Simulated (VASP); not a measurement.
Crystal: CoSi (rocksalt type).

```
Co Si
1.0
     0.00000    2.29239    2.29239
     2.29239    0.00000    2.29239
     2.29239    2.29239    0.00000
Co Si
1 1
Direct
  0.00000 0.00000 0.00000
  0.50000 0.50000 0.50000
```

| Property | Result |
| --- | --- |
| Program | VASP 6.6.1 |
| Task | relaxation of cell and atoms |
| Functional | PBE |
| Potentials or basis | VASP PAW PBE potentials, release 64 (Co, Si) |
| Cutoff | 600 eV |
| k mesh | 15 × 15 × 15 |
| Occupations | fermi-dirac, width 0.05 eV |
| Spin | no spin polarisation |

At the start: pressure 9.1 GPa; volume 12.05 Å³/atom.

**Question.** Where does the relaxation end?

**Answer.** Over 6 steps the energy falls by 16.7 meV/atom and the volume is 12.67 Å³/atom (+5.1 %); space group Fm-3m (No. 225, to 0.1 Å) before and after.

The path:
| step | energy change (eV) | largest force (eV/Å) | pressure (GPa) | volume (Å³) |
| --- | --- | --- | --- | --- |
| 1 | 0.0000 | 0.0000 | 9.08 | 24.09 |
| 2 | -0.0063 | 0.0000 | -6.87 | 26.55 |
| 3 | -0.0335 | 0.0000 | 0.19 | 25.34 |
| 4 | -0.0335 | 0.0000 | -0.20 | 25.37 |
| 5 | -0.0335 | 0.0000 | 0.08 | 25.32 |
| 6 | -0.0335 | 0.0000 | 0.04 | 25.33 |

Final structure:
```cif
data_structure
_symmetry_space_group_name_H-M 'P 1'
_symmetry_Int_Tables_number 1
_cell_length_a 3.2965
_cell_length_b 3.2965
_cell_length_c 3.2965
_cell_angle_alpha 60.000
_cell_angle_beta 60.000
_cell_angle_gamma 60.000
_cell_volume 25.33
loop_
_atom_site_label
_atom_site_type_symbol
_atom_site_fract_x
_atom_site_fract_y
_atom_site_fract_z
_atom_site_occupancy
Co1 Co 0.00000 0.00000 0.00000 1
Si1 Si 0.50000 0.50000 0.50000 1
```

Caveat: the run has no spin polarisation.

The PBE cell relaxation behind this (2 atoms in its input) needed 4.2 min (wall time) on one MPI rank of AMD EPYC 7R13. Launch command: `mpirun -np 1 vasp_std > vasp.out`. The host was shared, so the time is rough.
